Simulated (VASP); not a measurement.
# Zn2CdSe3 (P-3m1) in VASP: single point with PBE

Aim: the single point of Zn2CdSe3 with PBE.

Program: VASP 6.6.1. These are calculated values, not measurements. Logs are shortened: lines on timing, memory, paths and dates and some standing lists are left out, and cuts for length are marked.

**1. The cell of the first run**

The structure is trigonal, space group P-3m1 (No. 164). Conventional cell: a = 3.899 Å, b = 3.899 Å, c = 9.498 Å, α = 90.00°, β = 90.00°, γ = 120.00°. Zn (site symmetry 3m) has 6 Se at 2.69 to 2.72 Å within 3.5 Å. Cd (site symmetry -3m) has 6 Se at 2.85 Å and 6 Cd at 3.90 Å and 6 Zn at 3.93 Å within 4.0 Å. Within 3.5 Å of Se (site symmetry 3m) lie 3 Zn at 2.69 Å and 3 Cd at 2.85 Å. Within 3.6 Å of Se (site symmetry -3m) lie 6 Zn at 2.72 Å.

The cell was generated, and may not be a known phase.

**2. Single point, PBE**

File INCAR:

```
  PREC = Accurate
  ENCUT = 500
  EDIFF = 1E-6
  ISMEAR = 0
  SIGMA = 0.15
  LREAL = False
  LASPH = True
  NELM = 120
  ALGO = Normal
  ISIF = 2
  LWAVE = False
  LCHARG = True
  GGA = PE
  LELF = True
  LVHAR = True
  NBANDS = 36
  GGA_COMPAT = False
```

File KPOINTS:

```
Automatic mesh
0
Gamma
  4 4 2
```

File POSCAR:

```
Zn2CdSe3
1.0
    3.8993885557      0.0000000000      0.0000000000
   -1.9496942779      3.3769695485      0.0000000000
    0.0000000000      0.0000000000      9.4977040813
Zn Cd Se
2 1 3
Direct
    0.3333333333      0.6666666667      0.6608923331
    0.6666666667      0.3333333333      0.3391076669
    0.0000000000      0.0000000000      0.0000000000
    0.3333333333      0.6666666667      0.1841001445
    0.0000000000      0.0000000000      0.5000000000
    0.6666666667      0.3333333333      0.8158998555
```

Potentials or basis: VASP PAW PBE potentials, release 64 (Zn, Cd, Se).

Command:

```console
cat potpaw_PBE.64/Zn/POTCAR potpaw_PBE.64/Cd/POTCAR potpaw_PBE.64/Se/POTCAR > POTCAR
mpirun -np 1 vasp_std > vasp.out
```

OUTCAR:

```text
PREC = Accurate
   ENCUT = 500
   EDIFF = 1E-6
   ISMEAR = 0
   LREAL = False
   LASPH = True
   NELM = 120
   ISIF = 2
   GGA = PE

 ion  position               nearest neighbor table
   1  0.333  0.667  0.661-   6 2.69   6 2.69   6 2.69   5 2.72   5 2.72   5 2.72
   2  0.667  0.333  0.339-   4 2.69   4 2.69   4 2.69   5 2.72   5 2.72   5 2.72
   3  0.000  0.000  0.000-   4 2.85   6 2.85   6 2.85   4 2.85   6 2.85   4 2.85
   4  0.333  0.667  0.184-   2 2.69   2 2.69   2 2.69   3 2.85   3 2.85   3 2.85
   5  0.000  0.000  0.500-   1 2.72   2 2.72   2 2.72   1 2.72   2 2.72   1 2.72
   6  0.667  0.333  0.816-   1 2.69   1 2.69   1 2.69   3 2.85   3 2.85   3 2.85

  LATTYP: Found a hexagonal cell.
 ALAT       =     3.8993885557
 C/A-ratio  =     2.4356906078

  Lattice vectors:

 A1 = (   3.8993885557,   0.0000000000,   0.0000000000)
 A2 = (  -1.9496942779,   3.3769695485,   0.0000000000)
 A3 = (   0.0000000000,   0.0000000000,   9.4977040813)

Analysis of symmetry for initial positions (statically):
=====================================================================
 Subroutine PRICEL returns:
 Original cell was already a primitive cell.

 Routine SETGRP: Setting up the symmetry group for a
 hexagonal supercell.

 Subroutine GETGRP returns: Found 12 space group operations
 (whereof 12 operations were pure point group operations)
 out of a pool of 24 trial point group operations.

The static configuration has the point symmetry D_3d.

Analysis of symmetry for dynamics (positions and initial velocities):
=====================================================================
 Subroutine PRICEL returns:
 Original cell was already a primitive cell.

 Routine SETGRP: Setting up the symmetry group for a
 hexagonal supercell.

 Subroutine GETGRP returns: Found 12 space group operations
 (whereof 12 operations were pure point group operations)
 out of a pool of 24 trial point group operations.

The dynamic configuration has the point symmetry D_3d.

 Subroutine INISYM returns: Found 12 space group operations
 (whereof 12 operations are pure point group operations),
 and found     1 'primitive' translations

----------------------------------------------------------------------------------------

                                     Primitive cell

  volume of cell :     125.0669

  direct lattice vectors                    reciprocal lattice vectors
     3.899388556  0.000000000  0.000000000     0.256450463  0.148061744  0.000000000
    -1.949694278  3.376969548  0.000000000     0.000000000  0.296123488  0.000000000
     0.000000000  0.000000000  9.497704081     0.000000000  0.000000000  0.105288604

  length of vectors
     3.899388556  3.899388556  9.497704081     0.296123488  0.296123488  0.105288604

  position of ions in fractional coordinates (direct lattice)
     0.333333333  0.666666667  0.660892333
     0.666666667  0.333333333  0.339107667
     0.000000000  0.000000000  0.000000000
     0.333333333  0.666666667  0.184100145
     0.000000000  0.000000000  0.500000000
     0.666666667  0.333333333  0.815899855

  ion indices of the primitive-cell ions
   primitive index   ion index
                 1           1
                 2           2
                 3           3
                 4           4
                 5           5
                 6           6

----------------------------------------------------------------------------------------

 KPOINTS: Automatic mesh

Automatic generation of k-mesh.
 Grid dimensions read from file:
 generate k-points for:    4    4    2

 Generating k-lattice:

  Cartesian coordinates                     Fractional coordinates (reciprocal lattice)
     0.064112616  0.037015436  0.000000000     0.250000000  0.000000000  0.000000000
     0.000000000  0.074030872  0.000000000     0.000000000  0.250000000  0.000000000
     0.000000000  0.000000000  0.052644302     0.000000000  0.000000000  0.500000000

  Length of vectors
     0.074030872  0.074030872  0.052644302

  Shift w.r.t. Gamma in fractional coordinates (k-lattice)
     0.000000000  0.000000000  0.000000000

 Subroutine IBZKPT returns following result:
 ===========================================

 Found      8 irreducible k-points:

 Following reciprocal coordinates:
            Coordinates               Weight
  0.000000  0.000000  0.000000      1.000000
  0.250000  0.000000  0.000000      6.000000
  0.500000  0.000000  0.000000      3.000000
  0.250000  0.250000  0.000000      6.000000
  0.000000  0.000000  0.500000      1.000000
  0.250000  0.000000  0.500000      6.000000
  0.500000  0.000000  0.500000      3.000000
  0.250000  0.250000  0.500000      6.000000
   k-points           NKPTS =      8   k-points in BZ     NKDIM =      8   number of bands    NBANDS=     36
   number of dos      NEDOS =    301   number of ions     NIONS =      6
   total plane-waves  NPLWV =  54880
   dimension x,y,z NGX =    28 NGY =   28 NGZ =   70
   dimension x,y,z NGXF=    56 NGYF=   56 NGZF=  140
   ions per type =               2   1   3
   NGX,Y,Z   is equivalent  to a cutoff of  11.94, 11.94, 12.25 a.u.
   NGXF,Y,Z  is equivalent  to a cutoff of  23.87, 23.87, 24.51 a.u.
 SYSTEM =  unknown system
   PREC   = accura    normal or accurate (medium, high low for compatibility)
   ISTART =      0    job   : 0-new  1-cont  2-samecut
   ICHARG =      2    charge: 1-file 2-atom 10-const
   ISPIN  =      1    spin polarized calculation?
   LNONCOLLINEAR =      F non collinear calculations
   LSORBIT =      F    spin-orbit coupling
   LASPH  =      T    aspherical Exc in radial PAW
   ENCUT  =  500.0 eV  36.75 Ry    6.06 a.u.   7.11  7.11 17.32*2*pi/ulx,y,z
   NELM   =    120;   NELMIN=  2; NELMDL= -5     # of ELM steps
   EDIFF  = 0.1E-05   stopping-criterion for ELM
   LREAL  =      F    real-space projection
   EDIFFG = 0.1E-04   stopping-criterion for IOM
   NSW    =      0    number of steps for IOM
   IBRION =     -1    ionic relax: 0-MD 1-quasi-New 2-CG
   NFREE  =      0    steps in history (QN), initial steepest desc. (CG)
   ISIF   =      2    stress and relaxation
   ISYM   =      2    0-nonsym 1-usesym 2-fastsym
   POTIM  = 0.5000    time-step for ionic-motion
   TEBEG  =    0.0;   TEEND  =   0.0 temperature during run
   PSTRESS=    0.0 pullay stress
   NELECT =      54.0000    total number of electrons
   NUPDOWN=      -1.0000    fix difference up-down
   EMIN   =  10.00;   EMAX   =-10.00  energy-range for DOS
   EFERMI =   0.00;   METHOD = LEGACY
   ISMEAR =     0;   SIGMA  =   0.15  broadening in eV -4-tet -1-fermi 0-gaus
   EFERMI_NEDOS =   21; number of points for ismear=-14 and -15
   IALGO  =     38    algorithm
   IMIX   =      4    mixing-type and parameters
     AMIX     =   0.40;   BMIX     =  1.00
     AMIX_MAG =   1.60;   BMIX_MAG =  1.00
  volume/ion in A,a.u.               =      20.84       140.67
  Fermi-wavevector in a.u.,A,eV,Ry     =   1.237348  2.338249 20.830941  1.531031
  Thomas-Fermi vector in A             =   2.371919
   LORBIT       =      0    0 simple, 1 ext, 2 COOP (PROOUT), +10 PAW based schemes
   GGA     = PE    functional components
   LHFCALC =     F    Hartree Fock is set to
   AEXX    =    0.0000 exact exchange contribution
   IVDW    =     0    specifies the selected vdW correction
   LEPSILON=     F    determine dielectric tensor
   LRPA    =     F    only Hartree local field effects (RPA)
 non-spin polarized calculation
 Gauss-broadening in eV      SIGMA  =   0.15
  energy-cutoff  :      500.00
  volume of cell :      125.07
 maximum number of plane-waves:      3189
   NGX = 15   NGY = 15   NGZ = 35

 number of electron      54.0000010 magnetization

 Free energy of the ion-electron system (eV)
  ---------------------------------------------------
  ext. energy  EPLUGINS =         0.00000000
  ---------------------------------------------------
  free energy    TOTEN  =       -15.87585672 eV

  energy without entropy =      -15.84744739  energy(sigma->0) =      -15.86165206

 E-fermi :   2.7973     XC(G=0): -10.2469

 val. band max:        2.7293002732   @ k =   0.2500   0.0000   0.5000
 cond. band min:       3.1709336793   @ k =   0.0000   0.0000   0.0000
 fundamental gap:      0.4416334062
 Fermi energy:         2.7972974940

 k-point     1 :       0.0000    0.0000    0.0000
  band No.  band energies     occupation
      1     -10.6685      2.00000
      2      -9.9420      2.00000
      3      -9.6729      2.00000
      4      -5.4215      2.00000
      5      -5.4215      2.00000
      6      -5.3806      2.00000
[... 28 lines left out ...]
     35       8.7709      0.00000
     36       8.9322      0.00000

 k-point     2 :       0.2500    0.0000    0.0000
  band No.  band energies     occupation
      1     -10.2122      2.00000
      2      -9.7179      2.00000
      3      -9.4502      2.00000
      4      -5.4140      2.00000
      5      -5.3784      2.00000
      6      -5.2767      2.00000
[... 28 lines left out ...]
     35       9.7765      0.00000
     36      10.1526      0.00000

 k-point     3 :       0.5000    0.0000    0.0000
  band No.  band energies     occupation
      1      -9.5596      2.00000
      2      -9.4376      2.00000
      3      -9.3264      2.00000
      4      -5.4130      2.00000
      5      -5.3886      2.00000
      6      -5.3013      2.00000
[... 28 lines left out ...]
     35       9.1793      0.00000
     36      10.8487      0.00000

 k-point     4 :       0.2500    0.2500    0.0000
  band No.  band energies     occupation
      1      -9.6001      2.00000
      2      -9.4714      2.00000
      3      -9.2648      2.00000
      4      -5.3817      2.00000
      5      -5.3228      2.00000
      6      -5.2474      2.00000
[... 28 lines left out ...]
     35       9.9589      0.00000
     36      10.1263      0.00000

 k-point     5 :       0.0000    0.0000    0.5000
  band No.  band energies     occupation
      1     -10.5010      2.00000
      2     -10.3358      2.00000
      3      -9.4174      2.00000
      4      -5.4217      2.00000
      5      -5.4217      2.00000
      6      -5.3937      2.00000
[... 28 lines left out ...]
     35      10.1343      0.00000
     36      10.1357      0.00000

 k-point     6 :       0.2500    0.0000    0.5000
  band No.  band energies     occupation
      1     -10.0969      2.00000
      2      -9.9519      2.00000
      3      -9.3267      2.00000
      4      -5.4047      2.00000
      5      -5.3783      2.00000
      6      -5.2794      2.00000
[... 28 lines left out ...]
     35       9.1974      0.00000
     36       9.6839      0.00000

 k-point     7 :       0.5000    0.0000    0.5000
  band No.  band energies     occupation
      1      -9.5367      2.00000
      2      -9.4783      2.00000
      3      -9.3075      2.00000
      4      -5.4171      2.00000
      5      -5.3887      2.00000
      6      -5.3047      2.00000
[... 28 lines left out ...]
     35       9.1993      0.00000
     36      11.2292      0.00000

 k-point     8 :       0.2500    0.2500    0.5000
  band No.  band energies     occupation
      1      -9.5739      2.00000
      2      -9.5049      2.00000
      3      -9.2582      2.00000
      4      -5.3819      2.00000
      5      -5.3231      2.00000
      6      -5.2481      2.00000
[... 28 lines left out ...]
     35      10.0202      0.00000
     36      10.4235      0.00000

------------------------ aborting loop because EDIFF is reached ----------------------------------------

  FORCE on cell =-STRESS in cart. coord.  units (eV):
  Direction    XX          YY          ZZ          XY          YZ          ZX
  --------------------------------------------------------------------------------------
  -------------------------------------------------------------------------------------
  Total        0.0770025      0.0770025      0.1305827     -0.0000000      0.0000000      0.0000000
  in kB        0.9864456      0.9864456      1.6728379     -0.0000000      0.0000000      0.0000000
  external PRESSURE =       1.2152430 kB  Pullay stress =       0.0000000 kB

 VOLUME and BASIS-vectors are now :
 -----------------------------------------------------------------------------
  energy-cutoff  :      500.00
  volume of cell :      125.07
      direct lattice vectors                 reciprocal lattice vectors
     3.899388556  0.000000000  0.000000000     0.256450463  0.148061744  0.000000000
    -1.949694278  3.376969548  0.000000000     0.000000000  0.296123488  0.000000000
     0.000000000  0.000000000  9.497704081     0.000000000  0.000000000  0.105288604

 POSITION                                       TOTAL-FORCE (eV/Angst)
 -----------------------------------------------------------------------------------
     -0.00000      2.25131      6.27696        -0.000000      0.000000     -0.002440
      1.94969      1.12566      3.22074         0.000000     -0.000000      0.002440
      0.00000      0.00000      0.00000        -0.000000      0.000000      0.000000
     -0.00000      2.25131      1.74853        -0.000000     -0.000000      0.016503
      0.00000      0.00000      4.74885        -0.000000      0.000000      0.000000
      1.94969      1.12566      7.74918        -0.000000      0.000000     -0.016503
 -----------------------------------------------------------------------------------
    total drift:                                0.000000      0.000000     -0.000000

  FREE ENERGIE OF THE ION-ELECTRON SYSTEM (eV)
  ---------------------------------------------------
  free  energy   TOTEN  =       -15.8758567243 eV

  energy  without entropy=      -15.8474473919  energy(sigma->0) =      -15.86165206
```

It took 23 s on 1 thread of Intel Xeon 8481C, shared host; peak memory 0.23 GiB.

Results:

| Item | Value |
| --- | --- |
| Free energy | -15.8759 eV |
| Pressure | 0.1 GPa |
| Largest force | 0.017 eV/Å |
| Band gap on the k mesh | zero (bands 27 and 28 overlap by 0.63 eV) |

Forces in eV/Å, atoms in the order of the input:
```
Zn   0.000  0.000 -0.002
Zn   0.000  0.000  0.002
Cd   0.000  0.000  0.000
Se   0.000  0.000  0.017
Se   0.000  0.000  0.000
Se   0.000  0.000 -0.017
```

Caveat: the k points lie up to 0.47 Å⁻¹ apart, too coarse for converged energies and pressures of a metal; semilocal functionals underestimate gaps, and a narrow one can read as zero.

The gap in the log of VASP goes by the Fermi energy; the results here count the filled bands.